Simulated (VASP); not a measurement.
AcP:

```
CELL_PARAMETERS angstrom
3.76914 0.00000 0.00000
0.00000 3.76914 0.00000
0.00000 0.00000 3.76914
ATOMIC_POSITIONS crystal
Ac 0.00000 0.00000 0.00000
P 0.50000 0.50000 0.50000
```

Base run:

| Property | Result |
| --- | --- |
| Program | VASP 6.6.1 |
| Functional | PBE |
| Potentials or basis | VASP PAW PBE potentials, release 64 (Ac, P) |
| Cutoff | 500 eV |
| k mesh | 10 × 10 × 10 |
| Occupations | gaussian, width 0.05 eV |
| Spin | no spin polarisation |

Its results: band gap on the k mesh zero (bands 8 and 9 overlap by 0.37 eV); pressure 0.0 GPa.

Question: The run is repeated on the same cell with these changes: functional from PBE to PBEsol. What comes out?

Answer: Band gap on the k mesh zero (bands 8 and 9 overlap by 0.38 eV); pressure -2.9 GPa.

PBEsol binds more tightly than PBE, so the same cell stands under less pressure.

Caveats: spin-orbit coupling is left out, which moves the levels of the heavy elements; the PAW data sets were made with another functional, which shifts forces and pressure a little (at least some runs).

Wall-clock times with 2 atoms in the input: PBEsol single point, 55 s; PBE single point, 64 s. They ran on one MPI rank of Intel Xeon 8259CL. Launch command: `mpirun -np 1 vasp_std > vasp.out`. This isn't a like-for-like benchmark. The hosts were shared with other jobs.
